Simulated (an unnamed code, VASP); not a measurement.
## One calculation of SiBi, two programs

```
Si Bi
1.0
     2.06912    1.19461    3.39695
    -2.06912    1.19461    3.39695
     0.00000   -2.38922    3.39695
Si Bi
1 1
Direct
  0.50000 0.50000 0.50000
  0.00000 0.00000 0.00000
```

Alike in both runs: functional PBE; k mesh 6 × 6 × 6; occupations gaussian, width 0.1 eV; no spin polarisation.

The unnamed code relaxed the structure, and its values are those at the end. VASP's run is a single point on that final structure, the one shown.

|  | VASP | unnamed code |
| --- | --- | --- |
| version | VASP 6.6.1 | unnamed code |
| potentials or method | VASP PAW PBE potentials, release 64 (Si, Bi_d) | scalar-relativistic, plane waves, PAW |
| plane-wave cutoff (eV) | 520 | 420 |
| valence electrons in the cell | 19 | 19 |

|  | VASP | unnamed code | unnamed code less VASP |
| --- | --- | --- | --- |
| gap on the k mesh at the Fermi level (eV) | none | none | - |
| pressure (GPa) | 0.2 | 0.2 | +0.02 |

A gap of «none» marks a metal or a gap that the smearing closes.

Spin-orbit coupling is off throughout.

Cost of the runs:

|  | unnamed code | VASP |
| --- | --- | --- |
| wall time | 27 s | not given |
| run on | 1 thread | 1 core |
| processor | Arm Neoverse N1 | AMD EPYC 9R45 (Zen 5) |
| launch command | `dft run input.yaml --threads 1 --pin off --max-ram 2560MiB --backend cpu --events-out ev --progress --plain --runs-dir out` | `mpirun -np 1 vasp_std > vasp.out` |

Each time is that of a single run on a shared host, so it is rough. The unnamed code's time covers its whole relaxation, of 8 steps. The unnamed code was a development build. These times show the scale of the cost.
